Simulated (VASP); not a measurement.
Input of a VASP 6.6.1 run:

File POSCAR:

```
Cr
1.0
    4.2056408807      0.0000000000      0.0000000000
   -2.1028204403      3.6421918419      0.0000000000
    0.0000000000      0.0000000000      2.2692406738
Cr
3
Direct
    0.0000000000      1.0000000000      0.0000000000
    0.3333333333      0.6666666667      0.5000000000
    0.6666666667      0.3333333333      0.5000000000
```

Contents of INCAR.step1:

```
ALGO = Normal
EDIFF = 1E-5
ENCUT = 770
GGA = PE
GGA_COMPAT = False
ISMEAR = -1
LASPH = True
LCHARG = False
LREAL = False
LWAVE = True
NBANDS = 28
NELM = 120
PREC = Accurate
SIGMA = 0.1
```

The input INCAR.step2:

```
ALGO = Normal
EDIFF = 1E-6
ENCUT = 770
GGA_COMPAT = False
ISIF = 2
ISMEAR = -1
ISTART = 1
LASPH = True
LCHARG = True
LELF = True
LMIXTAU = True
LREAL = False
LVHAR = True
LWAVE = False
METAGGA = R2SCAN
NBANDS = 28
NELM = 120
PREC = Accurate
SIGMA = 0.1
```

KPOINTS

```
k-points
0
Gamma
  10 10 15
```

Potentials or basis: VASP PAW PBE potentials, release 64 (Cr_sv).

Run with:

```sh
$ cat potpaw_PBE.64/Cr_sv/POTCAR > POTCAR
$ cp INCAR.step1 INCAR
$ mpirun -np 1 vasp_std > vasp.out
$ cp INCAR.step2 INCAR
$ mpirun -np 1 vasp_std > vasp.out
```

(1) What does it give for the pressure?

(2) Predict the band gap on the k mesh.

## Answers

(1) -0.7 GPa.

(2) zero (bands 21 and 22 overlap by 0.59 eV).

Caveat: the PAW data sets were made with another functional, which shifts forces and pressure a little; the run has no spin polarisation.

Cost: the r2SCAN single point behind this (3 atoms in its input) took 25 min (wall time) on one MPI rank of AMD EPYC 7R43 (Zen 3). The host was shared, so the time is rough.
